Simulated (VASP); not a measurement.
# Al4MoS2 (an interface model) in VASP: a series of runs

Al4MoS2 (an interface model) is run at these levels: PBEsol+D3(BJ); tasks: single point.

All numbers are computed with VASP 6.6.1; they aren't measurements. Logs are shortened: lines on timing, memory, paths and dates and some standing lists are left out, and cuts for length are marked.

## Step 1: The cell of the first run

The cell holds layers of an interface, 21 atoms: a = 5.603 Å, b = 5.603 Å, c = 24.595 Å, α = 90.00°, β = 90.00°, γ = 120.00°.

## Step 2: Single point, PBEsol+D3(BJ)

File INCAR:

```
PREC = Accurate ; ENCUT = 400
EDIFF = 1E-6 ; ISMEAR = 1
SIGMA = 0.1 ; LREAL = F
LASPH = T ; NELM = 120
ALGO = Normal ; ISIF = 2
LWAVE = F ; LCHARG = F
LDIPOL = T ; IDIPOL = 3
DIPOL = 0.5 0.5 0.490 ; GGA = PS
IVDW = 12 ; NBANDS = 73
GGA_COMPAT = F ; NELMDL = -8
```

File KPOINTS:

```
regular mesh
0
Gamma
  6 6 1
```

File POSCAR:

```
Al4MoS2
1.0
    5.6028755909      0.0000000285      0.0000000000
   -2.8014378201      4.8522325817      0.0000000000
    0.0000000000      0.0000000000     24.5947325440
Al S Mo
12 6 3
Direct
    0.0000000000      0.0000000000      0.2846137882
    0.0000000000      0.5000000000      0.2846137882
    0.5000000000      1.0000000000      0.2846137882
    0.5000000000      0.5000000000      0.2846137882
    0.3339238902      0.1663137083      0.3784021956
    0.3323898181      0.6660761098      0.3784021956
    0.8333333333      0.1666666667      0.3784652967
    0.8336862917      0.6676101819      0.3784021956
    0.6686370508      0.3334047460      0.4701835567
    0.6665952540      0.8352323048      0.4701835567
    0.1647676952      0.3313629492      0.4701835567
    0.1666666667      0.8333333333      0.4757913650
    0.8333333333      0.1666666667      0.5753280320
    0.5000000000      0.5000000000      0.5756504451
    0.1666666667      0.8333333333      0.5770991490
    0.8333333333      0.1666666667      0.7007271324
    0.5000000000      0.5000000000      0.7005691199
    0.1666666667      0.8333333333      0.6996464337
    0.1661741409      0.4965001228      0.6385789349
    0.8303259819      0.8338258591      0.6385789349
    0.5034998772      0.1696740181      0.6385789349
```

Potentials or basis: VASP PAW PBE potentials, release 64 (Al, S, Mo_sv).

Run with:

```console
$ cat potpaw_PBE.64/Al/POTCAR potpaw_PBE.64/S/POTCAR potpaw_PBE.64/Mo_sv/POTCAR > POTCAR
$ mpirun -np 1 vasp_std > vasp.out
```

OUTCAR:

```text
PREC = Accurate
   ENCUT = 400
   EDIFF = 1E-6
   ISMEAR = 1
   LREAL = F
   LASPH = T
   NELM = 120
   ISIF = 2
   GGA = PS
   IVDW = 12
   NELMDL = -8
 IVDW          = 12

 ion  position               nearest neighbor table
   1  0.000  0.000  0.285-   2 2.80   2 2.80   3 2.80   3 2.80   4 2.80   4 2.80   8 2.81   7 2.82
                             5 2.82
   2  0.000  0.500  0.285-   1 2.80   1 2.80   4 2.80   4 2.80   3 2.80   3 2.80   6 2.81   7 2.82
                             8 2.82
   3  0.500  0.000  0.285-   4 2.80   4 2.80   1 2.80   1 2.80   2 2.80   2 2.80   5 2.81   7 2.82
                             6 2.82
   4  0.500  0.500  0.285-   3 2.80   3 2.80   2 2.80   2 2.80   1 2.80   1 2.80   6 2.82   5 2.82
                             8 2.82
   5  0.334  0.166  0.378-  11 2.78   9 2.78   7 2.80   6 2.80   8 2.80   6 2.80   8 2.80   7 2.81
                             3 2.81   4 2.82   1 2.82  12 2.89
   6  0.332  0.666  0.378-  10 2.78  11 2.78   7 2.80   5 2.80   8 2.80   5 2.80   8 2.80   7 2.81
                             2 2.81   4 2.82   3 2.82  12 2.89
   7  0.833  0.167  0.378-   9 2.77  10 2.77  11 2.77   5 2.80   6 2.80   8 2.80   8 2.81   6 2.81
                             5 2.81   2 2.82   3 2.82   1 2.82
   8  0.834  0.668  0.378-   9 2.78  10 2.78   7 2.80   6 2.80   5 2.80   6 2.80   5 2.80   7 2.81
                             1 2.81   4 2.82   2 2.82  12 2.89
   9  0.669  0.333  0.470-   7 2.77   8 2.78   5 2.78  10 2.79  11 2.79  12 2.80  12 2.81  10 2.82
                            11 2.82  13 3.05  14 3.06
  10  0.667  0.835  0.470-   7 2.77   6 2.78   8 2.78   9 2.79  11 2.79  12 2.80  12 2.81   9 2.82
                            11 2.82  13 3.05  14 3.06
  11  0.165  0.331  0.470-   7 2.77   5 2.78   6 2.78   9 2.79  10 2.79  12 2.80  12 2.81   9 2.82
                            10 2.82  13 3.05  14 3.06
  12  0.167  0.833  0.476-  15 2.49  10 2.80   9 2.80  11 2.80  11 2.81   9 2.81  10 2.81   6 2.89
                             5 2.89   8 2.89
  13  0.833  0.167  0.575-  21 2.42  19 2.42  20 2.42   9 3.05  10 3.05  11 3.05
  14  0.500  0.500  0.576-  21 2.42  19 2.42  20 2.42   9 3.06  10 3.06  11 3.06
  15  0.167  0.833  0.577-  19 2.42  21 2.42  20 2.42  12 2.49
  16  0.833  0.167  0.701-  21 2.40  19 2.40  20 2.40
  17  0.500  0.500  0.701-  21 2.41  19 2.41  20 2.41
  18  0.167  0.833  0.700-  19 2.41  21 2.41  20 2.41
  19  0.166  0.497  0.639-  16 2.40  17 2.41  18 2.41  15 2.42  14 2.42  13 2.42  20 3.22  21 3.22
                            21 3.22  20 3.22  20 3.27  21 3.27
  20  0.830  0.834  0.639-  16 2.40  17 2.41  18 2.41  15 2.42  14 2.42  13 2.42  21 3.22  19 3.22
                            21 3.22  19 3.22  19 3.27  21 3.27
  21  0.503  0.170  0.639-  16 2.40  17 2.41  18 2.41  15 2.42  14 2.42  13 2.42  20 3.22  19 3.22
                            19 3.22  20 3.22  19 3.27  20 3.27

  LATTYP: Found a hexagonal cell.
 ALAT       =     5.6028755909
 C/A-ratio  =     4.3896624412

  Lattice vectors:

 A1 = (   5.6028755909,   0.0000000285,   0.0000000000)
 A2 = (  -2.8014378201,   4.8522325817,   0.0000000000)
 A3 = (   0.0000000000,   0.0000000000,  24.5947325440)

Analysis of symmetry for initial positions (statically):
=====================================================================
 Subroutine PRICEL returns:
 Original cell was already a primitive cell.

 Routine SETGRP: Setting up the symmetry group for a
 hexagonal supercell.

 Subroutine GETGRP returns: Found  3 space group operations
 (whereof  1 operations were pure point group operations)
 out of a pool of 24 trial point group operations.

The static configuration has the point symmetry C_1 .
 The point group associated with its full space group is C_3 .

Analysis of symmetry for dynamics (positions and initial velocities):
=====================================================================
 Subroutine PRICEL returns:
 Original cell was already a primitive cell.

 Routine SETGRP: Setting up the symmetry group for a
 hexagonal supercell.

 Subroutine GETGRP returns: Found  3 space group operations
 (whereof  1 operations were pure point group operations)
 out of a pool of 24 trial point group operations.

The dynamic configuration has the point symmetry C_1 .
 The point group associated with its full space group is C_3 .

 Subroutine INISYM returns: Found  3 space group operations
 (whereof  1 operations are pure point group operations),
 and found     1 'primitive' translations

----------------------------------------------------------------------------------------

                                     Primitive cell
[... 74 lines left out ...]
     0.034348450  0.034348450  0.040659113

  Shift w.r.t. Gamma in fractional coordinates (k-lattice)
     0.000000000  0.000000000  0.000000000

 Subroutine IBZKPT returns following result:
 ===========================================

 Found      8 irreducible k-points:

 Following reciprocal coordinates:
            Coordinates               Weight
  0.000000  0.000000  0.000000      1.000000
  0.166667  0.000000  0.000000      6.000000
  0.333333  0.000000  0.000000      6.000000
  0.500000  0.000000  0.000000      3.000000
  0.166667  0.166667  0.000000      6.000000
  0.333333  0.166667  0.000000      6.000000
 -0.333333  0.500000  0.000000      6.000000
  0.333333  0.333333  0.000000      2.000000
   k-points           NKPTS =      8   k-points in BZ     NKDIM =      8   number of bands    NBANDS=     73
   number of dos      NEDOS =    301   number of ions     NIONS =     21
   total plane-waves  NPLWV = 256000
   dimension x,y,z NGX =    40 NGY =   40 NGZ =  160
   dimension x,y,z NGXF=    80 NGYF=   80 NGZF=  320
   ions per type =              12   6   3
   NGX,Y,Z   is equivalent  to a cutoff of  11.87, 11.87, 10.82 a.u.
   NGXF,Y,Z  is equivalent  to a cutoff of  23.74, 23.74, 21.63 a.u.
 SYSTEM =  unknown system
   PREC   = accura    normal or accurate (medium, high low for compatibility)
   ISTART =      0    job   : 0-new  1-cont  2-samecut
   ICHARG =      2    charge: 1-file 2-atom 10-const
   ISPIN  =      1    spin polarized calculation?
   LNONCOLLINEAR =      F non collinear calculations
   LSORBIT =      F    spin-orbit coupling
   LASPH  =      T    aspherical Exc in radial PAW
   ENCUT  =  400.0 eV  29.40 Ry    5.42 a.u.   9.14  9.14 40.11*2*pi/ulx,y,z
   NELM   =    120;   NELMIN=  2; NELMDL= -8     # of ELM steps
   EDIFF  = 0.1E-05   stopping-criterion for ELM
   LREAL  =      F    real-space projection
   EDIFFG = 0.1E-04   stopping-criterion for IOM
   NSW    =      0    number of steps for IOM
   IBRION =     -1    ionic relax: 0-MD 1-quasi-New 2-CG
   NFREE  =      0    steps in history (QN), initial steepest desc. (CG)
   ISIF   =      2    stress and relaxation
   ISYM   =      2    0-nonsym 1-usesym 2-fastsym
   POTIM  = 0.5000    time-step for ionic-motion
   TEBEG  =    0.0;   TEEND  =   0.0 temperature during run
   PSTRESS=    0.0 pullay stress
   NELECT =     114.0000    total number of electrons
   NUPDOWN=      -1.0000    fix difference up-down
   EMIN   =  10.00;   EMAX   =-10.00  energy-range for DOS
   EFERMI =   0.00;   METHOD = LEGACY
   ISMEAR =     1;   SIGMA  =   0.10  broadening in eV -4-tet -1-fermi 0-gaus
   EFERMI_NEDOS =   21; number of points for ismear=-14 and -15
   IALGO  =     38    algorithm
   IMIX   =      4    mixing-type and parameters
     AMIX     =   0.40;   BMIX     =  1.00
     AMIX_MAG =   1.60;   BMIX_MAG =  1.00
  volume/ion in A,a.u.               =      31.84       214.87
  Fermi-wavevector in a.u.,A,eV,Ry     =   0.907775  1.715446 11.211955  0.824055
  Thomas-Fermi vector in A             =   2.031622
   LORBIT       =      0    0 simple, 1 ext, 2 COOP (PROOUT), +10 PAW based schemes
   GGA     = PS    functional components
   LHFCALC =     F    Hartree Fock is set to
   AEXX    =    0.0000 exact exchange contribution
   IVDW    =    12    specifies the selected vdW correction
   LEPSILON=     F    determine dielectric tensor
   LRPA    =     F    only Hartree local field effects (RPA)
 non-spin polarized calculation
 Methfessel and Paxton  Order N= 1 SIGMA  =   0.10
  energy-cutoff  :      400.00
  volume of cell :      668.64
 maximum number of plane-waves:     12176
 NGX is ok and might be reduce to    40
   NGX = 19   NGY = 19   NGZ = 81

 dipolmoment           0.000000      0.000000     -0.001641 electrons x Angstroem

 number of electron     114.0000003 magnetization

 dipolmoment           0.000000      0.000000      0.081702 electrons x Angstroem

 Free energy of the ion-electron system (eV)
  ---------------------------------------------------
  ext. energy  EPLUGINS =         0.00000000
  ---------------------------------------------------
  free energy    TOTEN  =      -116.40021307 eV

  energy without entropy =     -116.39825035  energy(sigma->0) =     -116.39955883

 E-fermi :   2.3815     XC(G=0):  -6.1854

 val. band max:        2.3607056017   @ k =   0.5000   0.0000   0.0000
 cond. band min:       2.4235647170   @ k =   0.0000   0.0000   0.0000
 fundamental gap:      0.0628591152
 Fermi energy:         2.3815337231

 k-point     1 :       0.0000    0.0000    0.0000
  band No.  band energies     occupation
      1     -59.8253      2.00000
      2     -59.7901      2.00000
      3     -59.7901      2.00000
      4     -34.1026      2.00000
      5     -34.0822      2.00000
      6     -34.0499      2.00000
[... 565 lines left out ...]
     68       4.4241      0.00000
     69       4.5376      0.00000
 [bands above 69 left out]

------------------------ aborting loop because EDIFF is reached ----------------------------------------

 vacuum level on the upper side and lower side of the slab       (xc-potential included)        -0.050        -0.516

 Edisp (eV)   -5.92292

 E8    (eV) :    -3.9372

  FORCE on cell =-STRESS in cart. coord.  units (eV):
  Direction    XX          YY          ZZ          XY          YZ          ZX
  --------------------------------------------------------------------------------------
  -------------------------------------------------------------------------------------
  Total     -12.61455   -12.61455     0.00413     0.00000    -0.00000     0.00000
  in kB     -30.22648   -30.22648     0.00990     0.00000    -0.00000     0.00000
  external pressure =      -20.15 kB  Pullay stress =        0.00 kB

 VOLUME and BASIS-vectors are now :
 -----------------------------------------------------------------------------
  energy-cutoff  :      400.00
  volume of cell :      668.64
      direct lattice vectors                 reciprocal lattice vectors
     5.602875591  0.000000029  0.000000000     0.178479779  0.103045350  0.000000000
    -2.801437820  4.852232582  0.000000000    -0.000000001  0.206090697  0.000000000
     0.000000000  0.000000000 24.594732544     0.000000000  0.000000000  0.040659113

 POSITION                                       TOTAL-FORCE (eV/Angst)
 -----------------------------------------------------------------------------------
      0.00000      0.00000      7.00000         0.068491     -0.027376     -0.032123
     -1.40072      2.42612      7.00000        -0.010537      0.073003     -0.032123
      2.80144      0.00000      7.00000        -0.057953     -0.045627     -0.032123
      1.40072      2.42612      7.00000        -0.000000      0.000000      0.063747
      1.40502      0.80699      9.30670         0.000798     -0.003345      0.000436
     -0.00363      3.23196      9.30670        -0.003296      0.000981      0.000436
[... 13 lines left out ...]
      2.31630      4.04592     15.70568        -0.015941     -0.003921      0.019215
      2.34572      0.82330     15.70568         0.004574      0.015766      0.019215
 -----------------------------------------------------------------------------------
    total drift:                                0.000001      0.000001      0.000109

  FREE ENERGIE OF THE ION-ELECTRON SYSTEM (eV)
  ---------------------------------------------------
  free  energy   TOTEN  =      -122.3231357229 eV

  energy  without entropy=     -122.3211729955  energy(sigma->0) =     -122.32248148

 vacuum level on the upper side and lower side of the slab         6.666         6.183
```

Run time: 33 min. Hardware: 1 thread of Intel Xeon 8259CL, shared host; peak memory 0.69 GiB.

Results:

- Free energy: -122.3231 eV
- Largest force: 0.080 eV/Å
- Band gap on the k mesh: zero (bands 57 and 58 overlap by 0.78 eV)
- Dispersion energy per atom: -0.282 eV

Forces on the atoms (eV/Å):
```
Al   0.068 -0.027 -0.032
Al  -0.011  0.073 -0.032
Al  -0.058 -0.046 -0.032
Al   0.000  0.000  0.064
Al   0.001 -0.003  0.000
Al  -0.003  0.001  0.000
Al   0.000  0.000 -0.036
Al   0.002  0.002  0.000
Al  -0.017  0.004  0.026
Al   0.005 -0.017  0.026
Al   0.012  0.013  0.026
Al   0.000  0.000 -0.028
S    0.000  0.000 -0.007
S    0.000  0.000 -0.014
S    0.000  0.000 -0.032
S    0.000  0.000 -0.018
S    0.000  0.000 -0.013
S    0.000  0.000  0.043
Mo   0.011 -0.012  0.019
Mo  -0.016 -0.004  0.019
Mo   0.005  0.016  0.019
```

Caveat: the PAW data sets were made with another functional, which shifts forces and pressure a little.

(Part 1 of 2 ends here.)

The gap in the log of VASP goes by the Fermi energy; the results here count the filled bands.